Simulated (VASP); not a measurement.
Runs of VASP 6.6.1 on AlCd. The structure is that of space group R-3m (No. 166), or close to it. The cells are those of the table. 

```csv
cell,gap on the mesh (eV),pressure (GPa)
"a = 5.074 Å, angles 33.4°, 2 atoms",none,10.0
"a = 5.142 Å, angles 33.4°, 2 atoms",none,6.1
"a = 5.175 Å, angles 33.4°, 2 atoms",none,4.4
"a = 5.039 Å, angles 33.4°, 2 atoms",none,(b)
"a = 5.108 Å, angles 33.4°, 2 atoms",none,(a)
"a = 5.208 Å, angles 33.4°, 2 atoms",none,3.0
"a = 5.004 Å, angles 33.4°, 2 atoms",none,14.8
```

Alike in all rows: task single point; level PBE; potentials or basis VASP PAW PBE potentials, release 64 (Al, Cd); no spin polarisation; k mesh 11 × 11 × 11; cutoff (eV) 520; smearing fermi-dirac 0.05 eV.

Problem. Fill in the values left out.

Solution. (a) 7.9; (b) 12.3.

Caveats: the cell stands under pressure (at least some runs).

A k mesh can miss the band edges, and the runs leave out spin-orbit coupling on Cd.

A gap of «none» marks levels without a gap at the run's occupations.

Cost: 7 timed runs behind this (PBE single point; inputs of 2 atoms) needed 52 s to 1.8 min of wall time each (median 63 s), on one MPI rank of Intel Xeon 6975P-C (Granite Rapids). Launch command: `mpirun -np 1 vasp_std > vasp.out`. The hosts were shared, so the times are rough.
